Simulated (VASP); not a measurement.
# Ga (C2/m) in VASP: single point with PBEsol

Aim: the single point of Ga with PBEsol.

Program: VASP 6.6.1. These are calculated values, not measurements. Logs are shortened: lines on timing, memory, paths and dates and some standing lists are left out, and cuts for length are marked.

### 1 The cell of the first run

The structure is monoclinic, space group C2/m (No. 12). Conventional cell: a = 8.130 Å, b = 2.900 Å, c = 3.170 Å, α = 90.00°, β = 90.00°, γ = 90.00°. Ga (site symmetry m) has 5 Ga at 2.29 to 2.90 Å within 3.0 Å.

### 2 Single point, PBEsol

INCAR reads:

```
PREC     = Accurate       # precision mode
ENCUT    = 400            # plane-wave cutoff, eV
EDIFF    = 1E-6           # SCF threshold, eV
ISMEAR   = -1             # smearing method
SIGMA    = 0.05           # smearing width, eV
LREAL    = False          # projectors in reciprocal space
LASPH    = True           # aspherical terms in the spheres
NELM     = 120            # most SCF steps
ALGO     = Normal         # electronic algorithm
ISIF     = 2              # what is computed and relaxed
LWAVE    = False          # write WAVECAR
LCHARG   = False          # write CHGCAR
GGA      = PS             # functional
NBANDS   = 20             # bands
GGA_COMPAT= False
```

KPOINTS reads:

```
Automatic mesh
0
Gamma
  8 8 7
```

POSCAR reads:

```
Ga
1.0
    1.4500000000     -4.0650000000      0.0000000000
    1.4500000000      4.0650000000      0.0000000000
    0.0000000000      0.0000000000      3.1700000000
Ga
2
Direct
    0.8629886839      0.1370113161      0.9166914826
    0.1370113161      0.8629886839      0.7499753943
```

Potentials or basis: VASP PAW PBE potentials, release 64 (Ga_d).

Run with:

```
> cat potpaw_PBE.64/Ga_d/POTCAR > POTCAR
> mpirun -np 1 vasp_std > vasp.out
```

OUTCAR:

```text
PREC = Accurate
   ENCUT = 400
   EDIFF = 1E-6
   ISMEAR = -1
   LREAL = False
   LASPH = True
   NELM = 120
   ISIF = 2
   GGA = PS

 ion  position               nearest neighbor table
   1  0.863  0.137  0.917-   2 2.29   2 2.40   2 2.40
   2  0.137  0.863  0.750-   1 2.29   1 2.40   1 2.40

  LATTYP: Found a base centered orthorhombic cell.
 ALAT       =     2.9000000000
 B/A-ratio  =     2.8034482759
 C/A-ratio  =     1.0931034483

  Lattice vectors:

 A1 = (   1.4500000000,  -4.0650000000,   0.0000000000)
 A2 = (   1.4500000000,   4.0650000000,   0.0000000000)
 A3 = (   0.0000000000,   0.0000000000,   3.1700000000)

Analysis of symmetry for initial positions (statically):
=====================================================================
 Subroutine PRICEL returns:
 Original cell was already a primitive cell.

 Routine SETGRP: Setting up the symmetry group for a
 base centered orthorhombic supercell.

 Subroutine GETGRP returns: Found  4 space group operations
 (whereof  2 operations were pure point group operations)
 out of a pool of  8 trial point group operations.

The static configuration has the point symmetry C_1h.
 The point group associated with its full space group is C_2h.

Analysis of symmetry for dynamics (positions and initial velocities):
=====================================================================
 Subroutine PRICEL returns:
 Original cell was already a primitive cell.

 Routine SETGRP: Setting up the symmetry group for a
 base centered orthorhombic supercell.

 Subroutine GETGRP returns: Found  4 space group operations
 (whereof  2 operations were pure point group operations)
 out of a pool of  8 trial point group operations.

The dynamic configuration has the point symmetry C_1h.
 The point group associated with its full space group is C_2h.

 Subroutine INISYM returns: Found  4 space group operations
 (whereof  2 operations are pure point group operations),
 and found     1 'primitive' translations

----------------------------------------------------------------------------------------

                                     Primitive cell

  volume of cell :      37.3695

  direct lattice vectors                    reciprocal lattice vectors
     1.450000000 -4.065000000  0.000000000     0.344827586 -0.123001230  0.000000000
     1.450000000  4.065000000  0.000000000     0.344827586  0.123001230  0.000000000
     0.000000000  0.000000000  3.170000000     0.000000000  0.000000000  0.315457413

  length of vectors
     4.315868974  4.315868974  3.170000000     0.366108409  0.366108409  0.315457413

  position of ions in fractional coordinates (direct lattice)
     0.862988684  0.137011316  0.916691483
     0.137011316  0.862988684  0.749975394

  ion indices of the primitive-cell ions
   primitive index   ion index
                 1           1
                 2           2

----------------------------------------------------------------------------------------

 KPOINTS: Automatic mesh

Automatic generation of k-mesh.
 Grid dimensions read from file:
 generate k-points for:    8    8    7

 Generating k-lattice:

  Cartesian coordinates                     Fractional coordinates (reciprocal lattice)
     0.043103448 -0.015375154  0.000000000     0.125000000  0.000000000  0.000000000
     0.043103448  0.015375154  0.000000000     0.000000000  0.125000000  0.000000000
     0.000000000  0.000000000  0.045065345     0.000000000  0.000000000  0.142857143

  Length of vectors
     0.045763551  0.045763551  0.045065345

  Shift w.r.t. Gamma in fractional coordinates (k-lattice)
     0.000000000  0.000000000  0.000000000

 Subroutine IBZKPT returns following result:
 ===========================================

 Found    129 irreducible k-points:

 Following reciprocal coordinates:
            Coordinates               Weight
  0.000000  0.000000  0.000000      1.000000
  0.125000 -0.000000  0.000000      4.000000
  0.250000 -0.000000  0.000000      4.000000
  0.375000 -0.000000  0.000000      4.000000
  0.500000 -0.000000  0.000000      2.000000
  0.125000  0.125000  0.000000      2.000000
[... 16 lines left out ...]
  0.125000 -0.000000  0.142857      4.000000
 -0.125000  0.000000  0.142857      4.000000
 [... further k-points ...]
   k-points           NKPTS =    129   k-points in BZ     NKDIM =    129   number of bands    NBANDS=     20
   number of dos      NEDOS =    301   number of ions     NIONS =      2
   total plane-waves  NPLWV =  18816
   dimension x,y,z NGX =    28 NGY =   28 NGZ =   24
   dimension x,y,z NGXF=    56 NGYF=   56 NGZF=   48
   ions per type =               2
   NGX,Y,Z   is equivalent  to a cutoff of  10.79, 10.79, 12.59 a.u.
   NGXF,Y,Z  is equivalent  to a cutoff of  21.57, 21.57, 25.17 a.u.
 SYSTEM =  unknown system
   PREC   = accura    normal or accurate (medium, high low for compatibility)
   ISTART =      0    job   : 0-new  1-cont  2-samecut
   ICHARG =      2    charge: 1-file 2-atom 10-const
   ISPIN  =      1    spin polarized calculation?
   LNONCOLLINEAR =      F non collinear calculations
   LSORBIT =      F    spin-orbit coupling
   LASPH  =      T    aspherical Exc in radial PAW
   ENCUT  =  400.0 eV  29.40 Ry    5.42 a.u.   7.04  7.04  5.17*2*pi/ulx,y,z
   NELM   =    120;   NELMIN=  2; NELMDL= -5     # of ELM steps
   EDIFF  = 0.1E-05   stopping-criterion for ELM
   LREAL  =      F    real-space projection
   EDIFFG = 0.1E-04   stopping-criterion for IOM
   NSW    =      0    number of steps for IOM
   IBRION =     -1    ionic relax: 0-MD 1-quasi-New 2-CG
   NFREE  =      0    steps in history (QN), initial steepest desc. (CG)
   ISIF   =      2    stress and relaxation
   ISYM   =      2    0-nonsym 1-usesym 2-fastsym
   POTIM  = 0.5000    time-step for ionic-motion
   TEBEG  =    0.0;   TEEND  =   0.0 temperature during run
   PSTRESS=    0.0 pullay stress
   NELECT =      26.0000    total number of electrons
   NUPDOWN=      -1.0000    fix difference up-down
   EMIN   =  10.00;   EMAX   =-10.00  energy-range for DOS
   EFERMI =   0.00;   METHOD = LEGACY
   ISMEAR =    -1;   SIGMA  =   0.05  broadening in eV -4-tet -1-fermi 0-gaus
   EFERMI_NEDOS =   21; number of points for ismear=-14 and -15
   IALGO  =     38    algorithm
   IMIX   =      4    mixing-type and parameters
     AMIX     =   0.40;   BMIX     =  1.00
     AMIX_MAG =   1.60;   BMIX_MAG =  1.00
  volume/ion in A,a.u.               =      18.68       126.09
  Fermi-wavevector in a.u.,A,eV,Ry     =   1.450641  2.741314 28.631555  2.104360
  Thomas-Fermi vector in A             =   2.568230
   LORBIT       =      0    0 simple, 1 ext, 2 COOP (PROOUT), +10 PAW based schemes
   GGA     = PS    functional components
   LHFCALC =     F    Hartree Fock is set to
   AEXX    =    0.0000 exact exchange contribution
   IVDW    =     0    specifies the selected vdW correction
   LEPSILON=     F    determine dielectric tensor
   LRPA    =     F    only Hartree local field effects (RPA)
 non-spin polarized calculation
  energy-cutoff  :      400.00
  volume of cell :       37.37
 maximum number of plane-waves:       690
   NGX = 15   NGY = 15   NGZ = 11

 number of electron      25.9999973 magnetization

 Free energy of the ion-electron system (eV)
  ---------------------------------------------------
  ext. energy  EPLUGINS =         0.00000000
  ---------------------------------------------------
  free energy    TOTEN  =        -6.11594186 eV

  energy without entropy =       -6.10907725  energy(sigma->0) =       -6.11250956

 E-fermi :   5.3754     XC(G=0): -11.0326

 val. band max:        5.3689664535   @ k =   0.5000   0.2500   0.4286
 cond. band min:       5.3834729300   @ k =  -0.2500  -0.1250   0.4286
 fundamental gap:      0.0145064765
 Fermi energy:         5.3754298408

 k-point     1 :       0.0000    0.0000    0.0000
  band No.  band energies     occupation
      1     -10.0157      2.00000
      2      -9.9585      2.00000
      3      -9.8672      2.00000
      4      -9.8432      2.00000
      5      -9.7117      2.00000
      6      -9.6728      2.00000
[... 12 lines left out ...]
     19      17.1388      0.00000
     20      18.6243      0.00000

 k-point     2 :       0.1250   -0.0000    0.0000
  band No.  band energies     occupation
      1     -10.0298      2.00000
      2      -9.9628      2.00000
      3      -9.8597      2.00000
      4      -9.8141      2.00000
      5      -9.6982      2.00000
      6      -9.6876      2.00000
[... 12 lines left out ...]
     19      18.8908      0.00000
     20      19.5715      0.00000

 k-point     3 :       0.2500   -0.0000    0.0000
  band No.  band energies     occupation
      1     -10.0690      2.00000
      2     -10.0086      2.00000
      3      -9.8021      2.00000
      4      -9.7644      2.00000
      5      -9.7365      2.00000
      6      -9.6570      2.00000
[... 12 lines left out ...]
     19      19.3058      0.00000
     20      20.9495      0.00000

 k-point     4 :       0.3750   -0.0000    0.0000
  band No.  band energies     occupation
      1     -10.1091      2.00000
      2     -10.0720      2.00000
      3      -9.7693      2.00000
      4      -9.7457      2.00000
      5      -9.7278      2.00000
      6      -9.6430      2.00000
[... 12 lines left out ...]
     19      17.4482      0.00000
     20      19.0121      0.00000

 k-point     5 :       0.5000   -0.0000    0.0000
  band No.  band energies     occupation
      1     -10.1248      2.00000
      2     -10.1022      2.00000
      3      -9.7628      2.00000
      4      -9.7598      2.00000
      5      -9.6939      2.00000
      6      -9.6587      2.00000
[... 12 lines left out ...]
     19      17.0481      0.00000
     20      17.1634      0.00000

 k-point     6 :       0.1250    0.1250    0.0000
  band No.  band energies     occupation
      1     -10.0427      2.00000
      2      -9.9702      2.00000
      3      -9.7962      2.00000
      4      -9.7810      2.00000
      5      -9.7386      2.00000
      6      -9.6739      2.00000
[... 12 lines left out ...]
     19      20.2447      0.00000
     20      20.7298      0.00000

 k-point     7 :       0.2500    0.1250    0.0000
  band No.  band energies     occupation
      1     -10.0963      2.00000
      2     -10.0056      2.00000
      3      -9.8634      2.00000
      4      -9.7499      2.00000
      5      -9.6901      2.00000
      6      -9.6359      2.00000
[... 12 lines left out ...]
     19      18.9516      0.00000
     20      20.3290      0.00000
[... 277 lines left out ...]
 k-point    20 :      -0.3750    0.3750    0.0000
  band No.  band energies     occupation
      1     -10.2048      2.00000
      2     -10.0368      2.00000
      3     -10.0167      2.00000
      4      -9.9116      2.00000
      5      -9.6221      2.00000
      6      -9.6038      2.00000
[... 12 lines left out ...]
     19      15.6621      0.00000
     20      18.3709      0.00000

 k-point    21 :       0.5000    0.5000    0.0000
  band No.  band energies     occupation
      1     -10.2275      2.00000
      2     -10.0569      2.00000
      3     -10.0114      2.00000
      4      -9.9374      2.00000
      5      -9.6241      2.00000
      6      -9.5824      2.00000
[... 12 lines left out ...]
     19      14.9582      0.00000
     20      16.1199      0.00000

 k-point    22 :       0.0000    0.0000    0.1429
  band No.  band energies     occupation
      1     -10.0122      2.00000
      2      -9.9620      2.00000
      3      -9.8692      2.00000
      4      -9.8385      2.00000
      5      -9.7229      2.00000
      6      -9.6813      2.00000
[... 12 lines left out ...]
     19      16.3051      0.00000
     20      17.0340      0.00000

 k-point    23 :       0.1250   -0.0000    0.1429
  band No.  band energies     occupation
      1     -10.0257      2.00000
      2      -9.9678      2.00000
      3      -9.8600      2.00000
      4      -9.8116      2.00000
      5      -9.7099      2.00000
      6      -9.6859      2.00000
[... 12 lines left out ...]
     19      17.4491      0.00000
     20      19.6510      0.00000

 k-point    24 :      -0.1250    0.0000    0.1429
  band No.  band energies     occupation
      1     -10.0297      2.00000
      2      -9.9668      2.00000
      3      -9.8572      2.00000
      4      -9.8052      2.00000
      5      -9.7074      2.00000
      6      -9.6991      2.00000
[... 12 lines left out ...]
     19      17.5608      0.00000
     20      19.4269      0.00000

 [... further k-points ...]

------------------------ aborting loop because EDIFF is reached ----------------------------------------

  FORCE on cell =-STRESS in cart. coord.  units (eV):
  Direction    XX          YY          ZZ          XY          YZ          ZX
  --------------------------------------------------------------------------------------
  -------------------------------------------------------------------------------------
  Total        1.3832869      4.9272175     -0.7723740      0.0000000      0.0006308      0.0000000
  in kB       59.3068740    211.2489229    -33.1146697      0.0000000      0.0270432      0.0000000
  external PRESSURE =      79.1470424 kB  Pullay stress =       0.0000000 kB

 VOLUME and BASIS-vectors are now :
 -----------------------------------------------------------------------------
  energy-cutoff  :      400.00
  volume of cell :       37.37
      direct lattice vectors                 reciprocal lattice vectors
     1.450000000 -4.065000000  0.000000000     0.344827586 -0.123001230  0.000000000
     1.450000000  4.065000000  0.000000000     0.344827586  0.123001230  0.000000000
     0.000000000  0.000000000  3.170000000     0.000000000  0.000000000  0.315457413

 POSITION                                       TOTAL-FORCE (eV/Angst)
 -----------------------------------------------------------------------------------
      1.45000     -2.95110      2.90591         0.000000     -0.011935      0.699100
      1.45000      2.95110      2.37742         0.000000      0.011935     -0.699100
 -----------------------------------------------------------------------------------
    total drift:                                0.000000     -0.000000     -0.000000

  FREE ENERGIE OF THE ION-ELECTRON SYSTEM (eV)
  ---------------------------------------------------
  free  energy   TOTEN  =        -6.1159418598 eV

  energy  without entropy=       -6.1090772541  energy(sigma->0) =       -6.11250956
```

Run time: 48 s. Hardware: 1 thread of Intel Xeon 8481C, shared host; peak memory 0.18 GiB.

Results:

- Free energy: -6.1159 eV
- Pressure: 7.9 GPa
- Largest force: 0.699 eV/Å
- Band gap on the k mesh: zero (bands 13 and 14 overlap by 6.80 eV)

Forces in eV/Å, atoms in the order of the input:
```
Ga   0.000 -0.012  0.699
Ga   0.000  0.012 -0.699
```

Stress tensor (GPa, compression positive):
```
 5.93  0.00  0.00
 0.00 21.12  0.00
 0.00  0.00 -3.31
```

Caveat: the stress differs along the axes, from -3 to 21 GPa; the PAW data sets were made with another functional, which shifts forces and pressure a little.
